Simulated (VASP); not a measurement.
# SiGeS3 (Amm2) in VASP: further runs, part 2 of 2

VASP 6.6.1. The steps go on from the part before.

## 4. Single point, r2SCAN

This run uses another cell than the first one, of 28.64 Å³/atom.

The input, POSCAR:

```
SiGeS3
1.0
    3.4057237406      0.0000000000      0.0000000000
    0.0000000000      3.2577394508      6.4539483228
    0.0000000000     -3.2577394508      6.4539483228
Si Ge S
1 1 3
Direct
    0.0000000000      0.0604012944      0.0604012944
    0.5000000000      0.5634202950      0.5634202950
    0.5000000000      0.9541144540      0.9541144540
    0.0000000000      0.8915873350      0.4224765815
    0.0000000000      0.4224765815      0.8915873350
```

The input, INCAR.step1:

```
PREC = Accurate ; ENCUT = 550
ISMEAR = 0 ; SIGMA = 0.02
LREAL = False ; LASPH = True
NELM = 120 ; NBANDS = 26
GGA = PE ; ALGO = Normal
EDIFF = 1E-5 ; LWAVE = True
LCHARG = False ; GGA_COMPAT = False
```

The input, INCAR.step2:

```
PREC = Accurate ; ENCUT = 550
EDIFF = 1E-6 ; ISMEAR = 0
SIGMA = 0.02 ; LREAL = False
LASPH = True ; NELM = 120
ALGO = Normal ; ISIF = 2
LWAVE = False ; LCHARG = False
METAGGA = R2SCAN ; LMIXTAU = True
NBANDS = 26 ; ISTART = 1
GGA_COMPAT = False
```

The input, KPOINTS:

```
regular mesh
0
Gamma
  8 6 6
```

Potentials or basis: VASP PAW PBE potentials, release 64 (Si, Ge_d, S).

Started as:

```bash
$ cat potpaw_PBE.64/Si/POTCAR potpaw_PBE.64/Ge_d/POTCAR potpaw_PBE.64/S/POTCAR > POTCAR
$ cp INCAR.step1 INCAR
$ mpirun -np 1 vasp_std > vasp.out
$ cp INCAR.step2 INCAR
$ mpirun -np 1 vasp_std > vasp.out
```

OUTCAR:

```text
PREC = Accurate
   ENCUT = 550
   EDIFF = 1E-6
   ISMEAR = 0
   LREAL = False
   LASPH = True
   NELM = 120
   ISIF = 2
   METAGGA = R2SCAN
   ISTART = 1

 ion  position               nearest neighbor table
   1  0.000  0.060  0.060-   4 2.13   5 2.13   3 2.19   3 2.19
   2  0.500  0.563  0.563-   4 2.59   5 2.59   4 2.59   5 2.59
   3  0.500  0.954  0.954-   1 2.19   1 2.19
   4  0.000  0.892  0.422-   1 2.13   2 2.59   2 2.59
   5  0.000  0.422  0.892-   1 2.13   2 2.59   2 2.59

  LATTYP: Found a base centered orthorhombic cell.
 ALAT       =     6.5154789016
 B/A-ratio  =     1.9811124923
 C/A-ratio  =     0.5227127264

  Lattice vectors:

 A1 = (   0.0000000000,   3.2577394508,  -6.4539483228)
 A2 = (   0.0000000000,   3.2577394508,   6.4539483228)
 A3 = (   3.4057237406,   0.0000000000,   0.0000000000)

Analysis of symmetry for initial positions (statically):
=====================================================================
 Subroutine PRICEL returns:
 Original cell was already a primitive cell.
[... 171 lines left out ...]
  ext. energy  EPLUGINS =         0.00000000
  ---------------------------------------------------
  free energy    TOTEN  =       -49.01445917 eV

  energy without entropy =      -49.01445917  energy(sigma->0) =      -49.01445917

 E-fermi :   1.2763     XC(G=0):  -8.1200

 val. band max:        1.1900515750   @ k =   0.0000   0.0000   0.0000
 cond. band min:       3.1484942289   @ k =   0.3750   0.0000   0.0000
 fundamental gap:      1.9584426539
 Fermi energy:         1.2763443530

 k-point     1 :       0.0000    0.0000    0.0000
  band No.  band energies     occupation
      1     -23.4976      2.00000
      2     -23.4856      2.00000
      3     -23.4833      2.00000
      4     -23.4829      2.00000
      5     -23.4768      2.00000
      6     -13.8107      2.00000
[... 685 lines left out ...]
     25       8.3567      0.00000
     26       8.8197      0.00000

 [... further k-points ...]
[... 5 lines left out ...]
  --------------------------------------------------------------------------------------
  -------------------------------------------------------------------------------------
  Total       -1.3926828     -1.0939318     -1.3384678      0.0000000      0.0000000      0.0000000
  in kB      -15.5805059    -12.2382580    -14.9739805      0.0000000      0.0000000      0.0000000
  external PRESSURE =     -14.2642481 kB  Pullay stress =       0.0000000 kB

 VOLUME and BASIS-vectors are now :
 -----------------------------------------------------------------------------
  energy-cutoff  :      550.00
  volume of cell :      143.21
      direct lattice vectors                 reciprocal lattice vectors
     3.405723741  0.000000000  0.000000000     0.293623346  0.000000000  0.000000000
     0.000000000  3.257739451  6.453948323     0.000000000  0.153480660  0.077471956
     0.000000000 -3.257739451  6.453948323     0.000000000 -0.153480660  0.077471956

 POSITION                                       TOTAL-FORCE (eV/Angst)
 -----------------------------------------------------------------------------------
      0.00000      0.00000      0.77965         0.000000     -0.000000     -0.038982
      1.70286      0.00000      7.27257         0.000000     -0.000000      0.206316
      1.70286      0.00000     12.31561         0.000000     -0.000000      0.302319
      0.00000      1.52824      8.48090         0.000000      0.094417     -0.234826
      0.00000     -1.52824      8.48090         0.000000     -0.094417     -0.234826
 -----------------------------------------------------------------------------------
    total drift:                                0.000000     -0.000000      0.004005

  FREE ENERGIE OF THE ION-ELECTRON SYSTEM (eV)
  ---------------------------------------------------
  free  energy   TOTEN  =       -49.0144591679 eV

  energy  without entropy=      -49.0144591679  energy(sigma->0) =      -49.01445917
```

OSZICAR.step1:

```text
N       E                     dE             d eps       ncg     rms          rms(c)
DAV:   1     0.293159410666E+03    0.29316E+03   -0.16214E+04  4068   0.192E+03
DAV:   2     0.193066275432E+02   -0.27385E+03   -0.26056E+03  3996   0.548E+02
DAV:   3    -0.232087141856E+02   -0.42515E+02   -0.42029E+02  4378   0.133E+02
DAV:   4    -0.252070748327E+02   -0.19984E+01   -0.19926E+01  4204   0.341E+01
DAV:   5    -0.252745829103E+02   -0.67508E-01   -0.67473E-01  4744   0.610E+00    0.132E+01
DAV:   6    -0.245569449140E+02    0.71764E+00   -0.13484E+00  4820   0.664E+00    0.856E+00
DAV:   7    -0.245122446972E+02    0.44700E-01   -0.57267E-01  3914   0.315E+00    0.262E+00
DAV:   8    -0.245091721246E+02    0.30726E-02   -0.57782E-02  4214   0.164E+00    0.674E-01
DAV:   9    -0.245092226820E+02   -0.50557E-04   -0.75812E-03  4038   0.580E-01    0.265E-01
DAV:  10    -0.245094002230E+02   -0.17754E-03   -0.16401E-03  4134   0.213E-01    0.131E-01
DAV:  11    -0.245094972524E+02   -0.97029E-04   -0.20621E-04  3834   0.847E-02    0.440E-02
DAV:  12    -0.245095181692E+02   -0.20917E-04   -0.33867E-05  3850   0.342E-02    0.213E-02
DAV:  13    -0.245095301357E+02   -0.11967E-04   -0.18204E-05  2872   0.328E-02    0.118E-02
DAV:  14    -0.245095303017E+02   -0.16597E-06   -0.18577E-06  2018   0.113E-02
   1 F= -.24509530E+02 E0= -.24509530E+02  d E =-.733558E-20
```

Wall time 26 min (1 thread of Intel Xeon 8259CL, shared host); peak memory 0.47 GiB.

Results:

```
Free energy            : -49.0145 eV
Pressure               : -1.4 GPa
Largest force          : 0.302 eV/Å
Band gap on the k mesh : 1.96 eV (least direct gap 2.14 eV)
```

Forces on the atoms (eV/Å):
```
Si   0.000  0.000 -0.039
Ge   0.000  0.000  0.206
S    0.000  0.000  0.302
S    0.000  0.094 -0.235
S    0.000 -0.094 -0.235
```

Levels at points of the mesh, in eV from the valence-band top:
| k point | band 14 | band 15 | band 16 | band 17 | band 18 | band 19 | band 20 | band 21 | band 22 | band 23 |
| --- | --- | --- | --- | --- | --- | --- | --- | --- | --- | --- |
| (0.00, 0.00, 0.00) | -1.76 | -1.10 | -1.02 | -0.77 | 0.00 | 2.14 | 2.89 | 4.79 | 4.80 | 4.88 |
| (0.50, 0.00, 0.00) | -2.81 | -2.69 | -1.57 | -1.29 | -0.44 | 2.38 | 3.08 | 4.16 | 4.58 | 4.96 |
| (0.00, 0.50, 0.00) | -2.04 | -1.53 | -1.11 | -0.36 | -0.23 | 2.73 | 3.46 | 4.12 | 5.49 | 5.79 |
| (0.50, 0.50, 0.00) | -3.00 | -2.48 | -1.70 | -1.52 | -1.22 | 3.12 | 3.63 | 3.95 | 4.19 | 4.65 |
| (0.00, 0.50, 0.50) | -1.76 | -1.29 | -1.12 | -0.82 | 0.00 | 2.17 | 3.21 | 4.78 | 4.80 | 4.89 |
| (0.50, 0.50, 0.50) | -2.70 | -2.67 | -1.42 | -1.21 | -0.43 | 2.32 | 3.06 | 3.86 | 4.50 | 4.64 |

Caveat: the PAW data sets were made with another functional, which shifts forces and pressure a little. A k mesh can miss the band edges.

## 5. The runs side by side

| task | level | cell | k mesh | cutoff (eV) | smearing | gap on the mesh (eV) | pressure (GPa) | largest force (eV/Å) |
| --- | --- | --- | --- | --- | --- | --- | --- | --- |
| single point | PBE | a = 3.404, b = 7.254, c = 7.254 Å, angles 53.4, 90.0, 90.0°, 5 atoms, atomic positions A | 8 × 6 × 6 | 500 | gaussian 0.01 eV | 1.67 | -0.1 | 0.03 |
| relaxation of cell and atoms | PBE | relaxed from a = 3.430, b = 6.809, c = 6.809 Å, angles 57.2, 90.0, 90.0°, 5 atoms, atomic positions B | 6 × 4 × 4 | 500 | gaussian 0.1 eV | 1.59 | 0.0 | 0.04 |
| single point | r2SCAN | a = 3.406, b = 7.230, c = 7.230 Å, angles 53.6, 90.0, 90.0°, 5 atoms, atomic positions A | 8 × 6 × 6 | 550 | gaussian 0.02 eV | 1.96 | -1.4 | 0.30 |

Alike in all rows: potentials or basis VASP PAW PBE potentials, release 64 (Si, Ge_d, S); no spin polarisation.

Caveats: the PAW data sets were made with another functional, which shifts forces and pressure a little (at least some runs).

Total energies depend on the potentials used, so only differences within one code and one set of settings carry meaning.
